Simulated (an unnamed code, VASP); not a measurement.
## InSe in VASP and in the unnamed code

INCAR

```
SYSTEM = InSe
ALGO     = Normal         ! electronic algorithm
EDIFF    = 1E-6           ! SCF threshold, eV
ENCUT    = 500            ! plane-wave cutoff, eV
GGA      = CA             ! functional
GGA_COMPAT= .False.      
ISIF     = 2              ! what is computed and relaxed
ISMEAR   = 0              ! smearing method
LASPH    = .True.         ! aspherical terms in the spheres
LCHARG   = .False.        ! write CHGCAR
LREAL    = .False.        ! projectors in reciprocal space
LWAVE    = .False.        ! write WAVECAR
NBANDS   = 27             ! bands
NELM     = 120            ! most SCF steps
PREC     = Accurate       ! precision mode
SIGMA    = 0.05           ! smearing width, eV
```

Contents of KPOINTS:

```
k-points
0
Gamma
  10 10 8
  0 0 0
```

The input POSCAR:

```
InSe
1.0
    5.8416070398     -2.0414726787      0.0210372140
    5.8416070398      2.0414726787      0.0210372140
   -1.5768844412      0.0000000000      4.1316098951
In Se
2 2
Direct
    0.8870231472      0.8752626977     -0.0076171464
    0.1129768528      0.1247373023      1.0076171464
    0.6627871799      0.6321720262      0.6373214648
    0.3372128201      0.3678279738      0.3626785352
```

Input for the unnamed code:

```yaml
crystal:
  lattice:
    - [5.8416070398, -2.0414726787, 0.021037214]
    - [5.8416070398, 2.0414726787, 0.021037214]
    - [-1.5768844412, 0.0, 4.1316098951]
  atoms:
    - { symbol: In, position: [0.8870231472, 0.8752626977, -0.0076171464] }
    - { symbol: In, position: [0.1129768528, 0.1247373023, 1.0076171464] }
    - { symbol: Se, position: [0.6627871799, 0.6321720262, 0.6373214648] }
    - { symbol: Se, position: [0.3372128201, 0.3678279738, 0.3626785352] }
basis:
  ecutwfc: 420
kpoints:
  mp_grid: { grid: [10, 10, 8] }
hamiltonian:
  xc: lda
  pseudopotentials: { kind: paw, paw: { folder: soft_1 } }
scf:
  occupations: { method: gaussian, width: 0.05 }
output:
  forces: true
  stress: true
  eigenvalues: true
```

Change from the starting cell: mode 4 frozen in at -0.109 Å and mode 10 at -0.062 Å (largest displacements).

Alike in both runs: task single point; functional LDA; k mesh 10 × 10 × 8; occupations gaussian, width 0.05 eV; no spin polarisation.

|  | VASP | unnamed code |
| --- | --- | --- |
| version | VASP 6.6.1 | unnamed code |
| potentials or method | VASP PAW LDA potentials, release 64 (In_d, Se), cutoff 500 eV | scalar-relativistic, plane waves, PAW |
| valence electrons in the cell | 38 | 58 |

```tsv
	VASP	unnamed code	unnamed code less VASP
gap on the k mesh at the Fermi level (eV)	0.30	0.29	-0.010
least direct gap on the mesh (eV)	0.99	0.99	+0.002
pressure (GPa)	0.3	0.1	-0.19
traceless stress, the component that is largest in VASP (GPa)	-1.70	-1.68	+0.017
rms of the force components (eV/Å)	0.211	0.206	-0.0044
```

LDA's correlation is that of Perdew and Zunger in VASP and of Perdew and Wang (1992) in the unnamed code. Atom by atom the forces differ by 0.012 eV/Å (rms over components). VASP's potentials hold 38 valence electrons a cell and the unnamed code's 58, so a difference there can come from the potentials and not from the codes.

How long it took:

- unnamed code: 78 s of wall time on 2 threads of an Arm Neoverse N1, started by `dft run input.yaml --threads 2 --pin off --max-ram 4096MiB --backend cpu --events-out ev --progress --plain --runs-dir out`.

Each run was timed once on a shared host, so it is rough. A time includes anything else that the run computed. The unnamed code was a development build. These times show the scale of the cost.
